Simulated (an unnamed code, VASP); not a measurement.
Rh in VASP and in the unnamed code

```xyz
8
Lattice="4.8171 0.0000 0.0000 0.0000 4.8171 0.0000 0.0000 0.0000 4.8171" Properties=species:S:1:pos:R:3 pbc="T T T"
Rh    2.4085    2.4085    2.4085
Rh    0.0000    0.0000    0.0000
Rh    1.2043    0.0000    2.4085
Rh    2.4085    1.2043    0.0000
Rh    2.4085    3.6128    0.0000
Rh    3.6128    0.0000    2.4085
Rh    0.0000    2.4085    3.6128
Rh    0.0000    2.4085    1.2043
```

Alike in both runs: functional PBEsol; k mesh 8 × 8 × 8; occupations gaussian, width 0.1 eV; no spin polarisation.

The unnamed code relaxed the structure, and its values are those at the end. VASP's run is a single point on that final structure, the one shown.

|  | VASP | unnamed code |
| --- | --- | --- |
| version | VASP 6.6.1 | unnamed code |
| potentials or method | VASP PAW PBE potentials, release 64 (Rh_pv) | scalar-relativistic, plane waves, PAW |
| plane-wave cutoff (eV) | 520 | 420 |
| valence electrons in the cell | 120 | 136 |

|  | VASP | unnamed code | unnamed code less VASP |
| --- | --- | --- | --- |
| gap on the k mesh at the Fermi level (eV) | none | none | - |
| pressure (GPa) | 0.0 | 0.0 | +0.02 |

VASP's potentials were made for PBE, not for PBEsol. A gap of «none» marks a metal or a gap that the smearing closes. The functional is the same, so the differences come from potentials, cutoffs and numerics. VASP's potentials hold 120 valence electrons a cell and the unnamed code's 136, so a difference there can come from the potentials and not from the codes.
